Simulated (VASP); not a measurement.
# HfSi3O8 (P1) in VASP: relaxation of cell and atoms with PBE

Aim: the relaxation of cell and atoms of HfSi3O8 with PBE.

Everything below comes from runs of VASP 6.6.1. Logs are shortened: lines on timing, memory, paths and dates and some standing lists are left out, and cuts for length are marked.

### Step 1. The cell of the first run

The typed cell holds 12 atoms: a = 5.500 Å, b = 5.643 Å, c = 7.884 Å, α = 91.02°, β = 89.89°, γ = 90.21°.

### Step 2. Relaxation of cell and atoms, PBE

INCAR

```
SYSTEM = HfSi3O8
PREC = Accurate
ENCUT = 600
EDIFF = 1E-7
ISMEAR = 0
SIGMA = 0.1
LREAL = .FALSE.
LASPH = .TRUE.
NELM = 120
ALGO = Normal
ISIF = 3
LWAVE = .FALSE.
LCHARG = .FALSE.
GGA = PE
IBRION = 2
NSW = 80
EDIFFG = -0.025
GGA_COMPAT = .FALSE.
NELMIN = 4
```

KPOINTS

```
regular mesh
0
G
  4 4 2
  0 0 0
```

POSCAR

```
HfSi3O8
1.0
    5.4995446556     -0.0103912935      0.0051825032
   -0.0103912935      5.6427266131     -0.0491909780
    0.0075233664     -0.0714098451      7.8834192989
Hf Si O
1 3 8
Direct
    0.0105173843     -0.0133990247      0.5056339963
    0.5040195019     -0.0025965529      0.7838399619
    0.9974683307      0.4980810102      0.2093764795
    0.4936775372      0.5139733790     -0.0025244326
    0.7391530253     -0.0006657560      0.6529779278
    0.2535268771      0.5058380303      0.1020890307
    0.2632666450     -0.0016397022      0.6465769215
    0.7426503184      0.4979433282      0.1040247183
   -0.0042073643      0.2710260496      0.3496047503
    0.5099491520      0.7397337993      0.8906919879
   -0.0028753816      0.7365050303      0.3469435809
    0.4928539741      0.2552004088      0.9107650773
```

Potentials or basis: VASP PAW PBE potentials, release 64 (Hf_pv, Si, O).

Started as:

```sh
> cat potpaw_PBE.64/Hf_pv/POTCAR potpaw_PBE.64/Si/POTCAR potpaw_PBE.64/O/POTCAR > POTCAR
> mpirun -np 1 vasp_std > vasp.out
```

OUTCAR:

```text
SYSTEM = HfSi3O8
   PREC = Accurate
   ENCUT = 600
   EDIFF = 1E-7
   ISMEAR = 0
   LREAL = .FALSE.
   LASPH = .TRUE.
   NELM = 120
   ISIF = 3
   GGA = PE
   IBRION = 2
   NSW = 80
   EDIFFG = -0.025
   NELMIN = 4

 ion  position               nearest neighbor table
   1  0.011  0.987  0.506-   7 1.78  11 1.87   5 1.89   9 2.04   2 3.49
   2  0.504  0.997  0.784-   5 1.65  10 1.69   7 1.71  12 1.75   1 3.49
   3  0.997  0.498  0.209-   8 1.63   6 1.64   9 1.71  11 1.71
   4  0.494  0.514  0.997-  10 1.54   6 1.56  12 1.60   8 1.61
   5  0.739  0.999  0.653-   2 1.65   1 1.89
   6  0.254  0.506  0.102-   4 1.56   3 1.64
   7  0.263  0.998  0.647-   2 1.71   1 1.78
   8  0.743  0.498  0.104-   4 1.61   3 1.63
   9  0.996  0.271  0.350-   3 1.71   1 2.04
  10  0.510  0.740  0.891-   4 1.54   2 1.69
  11  0.997  0.737  0.347-   3 1.71   1 1.87
  12  0.493  0.255  0.911-   4 1.60   2 1.75

  LATTYP: Found a triclinic cell.
 ALAT       =    14.6035255638
 B/A-ratio  =     0.3765910424
 C/A-ratio  =     1.1402815202
 COS(alpha) =     0.0005449745
 COS(beta)  =     0.6327711443
 COS(gamma) =     0.7527703880

  Lattice vectors:

 A1 = ( -10.9962213841,  -5.5505341810,  -7.8445933273)
 A2 = (  -5.4995446556,   0.0103912935,  -0.0051825032)
 A3 = (  -0.0046554393,  -5.4999069229, -15.7176476198)

Analysis of symmetry for initial positions (statically):
=====================================================================
 Subroutine PRICEL returns:
 Original cell was already a primitive cell.

 Routine SETGRP: Setting up the symmetry group for a
 triclinic supercell.

 Subroutine GETGRP returns: Found  1 space group operations
 (whereof  1 operations were pure point group operations)
 out of a pool of  2 trial point group operations.

The static configuration has the point symmetry C_1 .

Analysis of symmetry for dynamics (positions and initial velocities):
=====================================================================
 Subroutine PRICEL returns:
 Original cell was already a primitive cell.

 Routine SETGRP: Setting up the symmetry group for a
 triclinic supercell.

 Subroutine GETGRP returns: Found  1 space group operations
 (whereof  1 operations were pure point group operations)
 out of a pool of  2 trial point group operations.

The dynamic configuration has the point symmetry C_1 .

 Subroutine INISYM returns: Found  1 space group operations
 (whereof  1 operations are pure point group operations),
 and found     1 'primitive' translations

----------------------------------------------------------------------------------------

                                     Primitive cell

  volume of cell :     244.6213

  direct lattice vectors                    reciprocal lattice vectors
     5.499544656 -0.010391294  0.005182503     0.181834026  0.000333368 -0.000170510
    -0.010391294  5.642726613 -0.049190978     0.000333368  0.177233896  0.001605108
     0.007523366 -0.071409845  7.883419299    -0.000117456  0.001105685  0.126858639

  length of vectors
     5.499556915  5.642950590  7.883746305     0.181834412  0.177241478  0.126863511

  position of ions in fractional coordinates (direct lattice)
     0.010517384  0.986600975  0.505633996
     0.504019502  0.997403447  0.783839962
     0.997468331  0.498081010  0.209376480
     0.493677537  0.513973379  0.997475567
     0.739153025  0.999334244  0.652977928
     0.253526877  0.505838030  0.102089031
     0.263266645  0.998360298  0.646576921
     0.742650318  0.497943328  0.104024718
     0.995792636  0.271026050  0.349604750
     0.509949152  0.739733799  0.890691988
     0.997124618  0.736505030  0.346943581
     0.492853974  0.255200409  0.910765077

  ion indices of the primitive-cell ions
   primitive index   ion index
                 1           1
                 2           2
                 3           3
                 4           4
                 5           5
                 6           6
                 7           7
                 8           8
                 9           9
                10          10
                11          11
                12          12

----------------------------------------------------------------------------------------

 KPOINTS: regular mesh

Automatic generation of k-mesh.
 Grid dimensions read from file:
 generate k-points for:    4    4    2

 Generating k-lattice:

  Cartesian coordinates                     Fractional coordinates (reciprocal lattice)
     0.045458507  0.000083342 -0.000042627     0.250000000  0.000000000  0.000000000
     0.000083342  0.044308474  0.000401277    -0.000000000  0.250000000 -0.000000000
    -0.000058728  0.000552843  0.063429319     0.000000000  0.000000000  0.500000000

  Length of vectors
     0.045458603  0.044310369  0.063431756

  Shift w.r.t. Gamma in fractional coordinates (k-lattice)
     0.000000000  0.000000000  0.000000000

 Subroutine IBZKPT returns following result:
 ===========================================

 Found     20 irreducible k-points:

 Following reciprocal coordinates:
            Coordinates               Weight
  0.000000  0.000000  0.000000      1.000000
  0.250000 -0.000000  0.000000      2.000000
  0.500000 -0.000000  0.000000      1.000000
 -0.000000  0.250000 -0.000000      2.000000
  0.250000  0.250000 -0.000000      2.000000
  0.500000  0.250000 -0.000000      2.000000
[... 12 lines left out ...]
  0.250000  0.500000  0.500000      2.000000
  0.500000  0.500000  0.500000      1.000000
   k-points           NKPTS =     20   k-points in BZ     NKDIM =     20   number of bands    NBANDS=     42
   number of dos      NEDOS =    301   number of ions     NIONS =     12
   total plane-waves  NPLWV = 147456
   dimension x,y,z NGX =    48 NGY =   48 NGZ =   64
   dimension x,y,z NGXF=    96 NGYF=   96 NGZF=  128
   ions per type =               1   3   8
   NGX,Y,Z   is equivalent  to a cutoff of  14.51, 14.14, 13.50 a.u.
   NGXF,Y,Z  is equivalent  to a cutoff of  29.02, 28.28, 26.99 a.u.
 SYSTEM =  HfSi3O8
   PREC   = accura    normal or accurate (medium, high low for compatibility)
   ISTART =      0    job   : 0-new  1-cont  2-samecut
   ICHARG =      2    charge: 1-file 2-atom 10-const
   ISPIN  =      1    spin polarized calculation?
   LNONCOLLINEAR =      F non collinear calculations
   LSORBIT =      F    spin-orbit coupling
   LASPH  =      T    aspherical Exc in radial PAW
   ENCUT  =  600.0 eV  44.10 Ry    6.64 a.u.  10.98 11.27 15.75*2*pi/ulx,y,z
   NELM   =    120;   NELMIN=  4; NELMDL= -5     # of ELM steps
   EDIFF  = 0.1E-06   stopping-criterion for ELM
   LREAL  =      F    real-space projection
   EDIFFG = -.3E-01   stopping-criterion for IOM
   NSW    =     80    number of steps for IOM
   IBRION =      2    ionic relax: 0-MD 1-quasi-New 2-CG
   NFREE  =      1    steps in history (QN), initial steepest desc. (CG)
   ISIF   =      3    stress and relaxation
   ISYM   =      2    0-nonsym 1-usesym 2-fastsym
   POTIM  = 0.5000    time-step for ionic-motion
   TEBEG  =    0.0;   TEEND  =   0.0 temperature during run
   PSTRESS=    0.0 pullay stress
   NELECT =      70.0000    total number of electrons
   NUPDOWN=      -1.0000    fix difference up-down
   EMIN   =  10.00;   EMAX   =-10.00  energy-range for DOS
   EFERMI =   0.00;   METHOD = LEGACY
   ISMEAR =     0;   SIGMA  =   0.10  broadening in eV -4-tet -1-fermi 0-gaus
   EFERMI_NEDOS =   21; number of points for ismear=-14 and -15
   IALGO  =     38    algorithm
   IMIX   =      4    mixing-type and parameters
     AMIX     =   0.40;   BMIX     =  1.00
     AMIX_MAG =   1.60;   BMIX_MAG =  1.00
  volume/ion in A,a.u.               =      20.39       137.57
  Fermi-wavevector in a.u.,A,eV,Ry     =   1.078805  2.038645 15.834723  1.163819
  Thomas-Fermi vector in A             =   2.214753
   LORBIT       =      0    0 simple, 1 ext, 2 COOP (PROOUT), +10 PAW based schemes
   GGA     = PE    functional components
   LHFCALC =     F    Hartree Fock is set to
   AEXX    =    0.0000 exact exchange contribution
   IVDW    =     0    specifies the selected vdW correction
   LEPSILON=     F    determine dielectric tensor
   LRPA    =     F    only Hartree local field effects (RPA)
 conjugate gradient relaxation of ions
 non-spin polarized calculation
 Gauss-broadening in eV      SIGMA  =   0.10
  energy-cutoff  :      600.00
  volume of cell :      244.62
 maximum number of plane-waves:      8190
 NGX is ok and might be reduce to    48
   NGX = 21   NGY = 23   NGZ = 31

--------------------------------------- Ionic step        1  -------------------------------------------

 number of electron      70.0000006 magnetization

 Free energy of the ion-electron system (eV)
  ---------------------------------------------------
  ext. energy  EPLUGINS =         0.00000000
  ---------------------------------------------------
  free energy    TOTEN  =       -99.02920820 eV

  energy without entropy =      -99.02920820  energy(sigma->0) =      -99.02920820

------------------------ aborting loop because EDIFF is reached ----------------------------------------

  FORCE on cell =-STRESS in cart. coord.  units (eV):
  Direction    XX          YY          ZZ          XY          YZ          ZX
  --------------------------------------------------------------------------------------
  -------------------------------------------------------------------------------------
  Total        6.7351357     -6.6143388      0.0596483      0.7770182      2.0237379      1.2647009
  in kB       44.1126092    -43.3214350      0.3906741      5.0891774     13.2547234      8.2833160
  external PRESSURE =       0.3939495 kB  Pullay stress =       0.0000000 kB
[... 33 lines left out ...]
--------------------------------------- Ionic step        2  -------------------------------------------

 number of electron      70.0000001 magnetization

 E-fermi :   0.1440     XC(G=0):  -6.9762

 val. band max:       -0.3505265281   @ k =   0.0000   0.5000   0.5000
 cond. band min:       2.1928765545   @ k =   0.0000   0.0000   0.0000
 fundamental gap:      2.5434030825
 Fermi energy:         0.1440154183

 k-point     1 :       0.0000    0.0000    0.0000
  band No.  band energies     occupation
      1     -32.1051      2.00000
      2     -31.6458      2.00000
      3     -31.5760      2.00000
      4     -21.2916      2.00000
      5     -20.2954      2.00000
      6     -19.8148      2.00000
[... 974 lines left out ...]
  FREE ENERGIE OF THE ION-ELECTRON SYSTEM (eV)
  ---------------------------------------------------
  free  energy   TOTEN  =      -100.4977651133 eV

  energy  without entropy=     -100.4977651133  energy(sigma->0) =     -100.49776511

[... ionic steps 4 to 19 ...]

--------------------------------------- Ionic step       20  -------------------------------------------

 number of electron      70.0000001 magnetization

------------------------ aborting loop because EDIFF is reached ----------------------------------------
[... 87 lines left out ...]
--------------------------------------- Ionic step       22  -------------------------------------------

 number of electron      70.0000001 magnetization

 Free energy of the ion-electron system (eV)
  ---------------------------------------------------
  ext. energy  EPLUGINS =         0.00000000
  ---------------------------------------------------
  free energy    TOTEN  =      -100.74689824 eV

  energy without entropy =     -100.74689824  energy(sigma->0) =     -100.74689824

 E-fermi :  -1.0400     XC(G=0):  -7.0666

 val. band max:       -1.5839989922   @ k =   0.5000  -0.0000   0.5000
 cond. band min:       3.0958419678   @ k =   0.0000   0.0000   0.0000
 fundamental gap:      4.6798409601
 Fermi energy:        -1.0399549940

 k-point     1 :       0.0000    0.0000    0.0000
  band No.  band energies     occupation
      1     -30.3873      2.00000
      2     -30.3869      2.00000
      3     -30.3674      2.00000
      4     -20.6220      2.00000
      5     -19.7546      2.00000
      6     -19.0762      2.00000
[... 928 lines left out ...]
  FREE ENERGIE OF THE ION-ELECTRON SYSTEM (eV)
  ---------------------------------------------------
  free  energy   TOTEN  =      -100.7468982440 eV

  energy  without entropy=     -100.7468982440  energy(sigma->0) =     -100.74689824

 reached required accuracy - stopping structural energy minimisation
```

It took 38 min on 1 thread of Intel Xeon 6975P-C (Granite Rapids), shared host; peak memory 0.57 GiB.

Results:

```yaml
Free_energy: -100.7469 eV
Relaxed_volume: 20.07 Å³/atom
Relaxed_cell: a = 5.494 Å, b = 5.493 Å, c = 7.980 Å, α = 90.06°, β = 89.91°, γ = 90.05°
Space_group_after_relaxing_to_0.1_Å: C2 (No. 5)
Pressure_after_relaxing: 0.0 GPa
Largest_force_after_relaxing: 0.023 eV/Å
Band_gap_on_the_k_mesh: 4.68 eV (least direct gap 4.72 eV)
```

Forces in eV/Å, atoms in the order of the input:
```
Hf   0.000 -0.016 -0.012
Si  -0.005 -0.003 -0.007
Si   0.007  0.002  0.012
Si  -0.011  0.013  0.004
O    0.001 -0.007  0.014
O    0.017  0.012 -0.010
O    0.007 -0.009 -0.011
O   -0.008  0.016 -0.006
O    0.017  0.002  0.010
O   -0.007  0.003  0.010
O   -0.006 -0.008  0.001
O   -0.011 -0.005 -0.006
```

Final structure:
```
CELL_PARAMETERS angstrom
5.49374 -0.00249 0.00456
-0.00270 5.49324 -0.00246
0.00639 -0.00496 7.98035
ATOMIC_POSITIONS crystal
Hf 0.00210 0.00201 0.50009
Si 0.50200 0.99835 0.77900
Si 0.99773 0.50146 0.22103
Si 0.49831 0.49837 0.99998
O 0.73903 0.00595 0.65873
O 0.24607 0.50473 0.10821
O 0.27094 0.99867 0.65366
O 0.74796 0.49883 0.11037
O 0.00113 0.26694 0.34326
O 0.50269 0.74556 0.88676
O 0.99576 0.73528 0.34438
O 0.49628 0.24386 0.89453
```

Levels at points of the mesh, in eV from the valence-band top:
```
           k point  band 33  band 34  band 35  band 36  band 37  band 38
(0.00, 0.00, 0.00)    -0.12    -0.05    -0.04     4.68     6.42     6.56
(0.50, 0.00, 0.00)    -0.47    -0.46    -0.11     5.87     6.39     6.46
(0.00, 0.50, 0.00)    -0.47    -0.46    -0.11     5.88     6.39     6.46
(0.50, 0.50, 0.00)    -0.74    -0.73    -0.60     6.10     6.43     6.96
(0.00, 0.00, 0.50)    -0.46    -0.17    -0.16     5.32     5.82     6.34
(0.50, 0.00, 0.50)    -0.79    -0.19     0.00     5.98     6.33     6.64
(0.00, 0.50, 0.50)    -0.80    -0.18     0.00     5.98     6.33     6.63
(0.50, 0.50, 0.50)    -0.81    -0.63    -0.62     6.20     6.61     6.91
```

Caveat: spin-orbit coupling is left out, which moves the levels of the heavy elements.
